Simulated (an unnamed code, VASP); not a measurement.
## CdS in VASP and in the unnamed code

The input POSCAR:

```
CdS
1.0
    4.2611695877      0.0000000000      0.0000000000
   -2.1305847939      3.6902811128      0.0000000000
    0.0000000000      0.0000000000      5.8041729400
Cd S
1 1
Direct
    0.0000000000      0.0000000000      0.4426919200
    0.6666666667      0.3333333333      0.4343080800
```

Contents of INCAR.step1:

```
SYSTEM = CdS
PREC     = Accurate       ! precision mode
ENCUT    = 520            ! plane-wave cutoff, eV
EDIFF    = 1E-5           ! SCF threshold, eV
ISMEAR   = -1             ! smearing method
SIGMA    = 0.05           ! smearing width, eV
LREAL    = .FALSE.        ! projectors in reciprocal space
LASPH    = .TRUE.         ! aspherical terms in the spheres
NELM     = 60             ! most SCF steps
ALGO     = Normal         ! electronic algorithm
ISIF     = 2              ! what is computed and relaxed
LWAVE    = .TRUE.         ! write WAVECAR
LCHARG   = .FALSE.        ! write CHGCAR
GGA      = PE             ! functional
NBANDS   = 16             ! bands
```

The input INCAR.step2:

```
SYSTEM = CdS
PREC     = Accurate       ! precision mode
ENCUT    = 520            ! plane-wave cutoff, eV
EDIFF    = 1E-6           ! SCF threshold, eV
ISMEAR   = -1             ! smearing method
SIGMA    = 0.05           ! smearing width, eV
LREAL    = .FALSE.        ! projectors in reciprocal space
LASPH    = .TRUE.         ! aspherical terms in the spheres
NELM     = 60             ! most SCF steps
ALGO     = Normal         ! electronic algorithm
ISIF     = 2              ! what is computed and relaxed
LWAVE    = .FALSE.        ! write WAVECAR
LCHARG   = .FALSE.        ! write CHGCAR
METAGGA  = R2SCAN         ! meta-GGA
LHFCALC  = .TRUE.         ! exact exchange
AEXX     = 0.1            ! exact-exchange fraction
LMIXTAU  = .TRUE.       
PRECFOCK = Normal       
ISTART   = 1            
NBANDS   = 16             ! bands
```

The input KPOINTS:

```
regular mesh
0
G
  4 4 3
  0 0 0
```

File input:

```
crystal:
  lattice:
    - [4.2611695877, 0.0, 0.0]
    - [-2.1305847939, 3.6902811128, 0.0]
    - [0.0, 0.0, 5.80417294]
  atoms:
    - { symbol: Cd, position: [0.0, 0.0, 0.44269192] }
    - { symbol: S, position: [0.6666666667, 0.3333333333, 0.43430808] }
hamiltonian:
  xc: r2scanh
  pseudopotentials: { kind: paw }
kpoints:
  mp_grid: { grid: [4, 4, 3] }
  band_path:
    path:
      - [[0.0, 0.0, 0.0], [0.5, 0.0, 0.0], [0.3333333333, 0.3333333333, 0.0], [0.0, 0.0, 0.0], [0.0, 0.0, 0.5], [0.5, 0.0, 0.5], [0.3333333333, 0.3333333333, 0.5], [0.0, 0.0, 0.5]]
      - [[0.5, 0.0, 0.5], [0.5, 0.0, 0.0]]
      - [[0.3333333333, 0.3333333333, 0.0], [0.3333333333, 0.3333333333, 0.5]]
    npoints: 4
scf:
  occupations: { method: fermi_dirac, width: 0.05 }
  n_extra_bands: 6
output:
  forces: true
  stress: true
  eigenvalues: true
  fatbands: false
  write_density: true
  write_potential: true
  elf: true
  volumetric_format: npy
```

Alike in both runs: functional r2SCANh; k mesh 4 × 4 × 3; occupations fermi-dirac, width 0.05 eV; no spin polarisation.

|  | VASP | unnamed code |
| --- | --- | --- |
| version | VASP 6.6.1 | unnamed code |
| potentials or method | VASP PAW PBE potentials, release 64 (Cd, S) | unnamed-code PAW |
| plane-wave cutoff (eV) | 520 | 500 |
| valence electrons in the cell | 18 | 26 |
| task | single point | band structure |

|  | VASP | unnamed code | unnamed code less VASP |
| --- | --- | --- | --- |
| gap on the k mesh at the Fermi level (eV) | 2.51 | 2.51 | -0.008 |
| least direct gap on the mesh (eV) | 2.52 | 2.51 | -0.008 |
| pressure (GPa) | -0.8 | -0.9 | -0.14 |
| traceless stress, the component that is largest in VASP (GPa) | 0.70 | 0.86 | +0.162 |
| rms of the force components (eV/Å) | 0.009 | 0.010 | +0.0016 |

VASP's potentials were made for PBE, not for r2SCANh. Atom by atom the forces differ by 0.002 eV/Å (rms over components). The functional is the same, so the differences come from potentials, cutoffs and numerics. VASP's potentials hold 18 valence electrons a cell and the unnamed code's 26, so a difference there can come from the potentials and not from the codes.

The k mesh is coarse, so the values compare programs but aren't converged.

How long it took:

|  | VASP | unnamed code |
| --- | --- | --- |
| wall time | not given | 29 s |
| run on | 1 core | 2 threads |
| processor | AMD EPYC 7R13 (Zen 3) | AMD EPYC 7R13 (Zen 3) |
| GPUs | none | 1 NVIDIA H100 GPU |
| launch command | `mpirun -np 1 vasp_std > vasp.out` | not recorded |

Each time is that of a single run on a host shared with other jobs, which can slow it. A time includes anything else that the run computed. The unnamed code was a development build. These times show the scale of the cost.
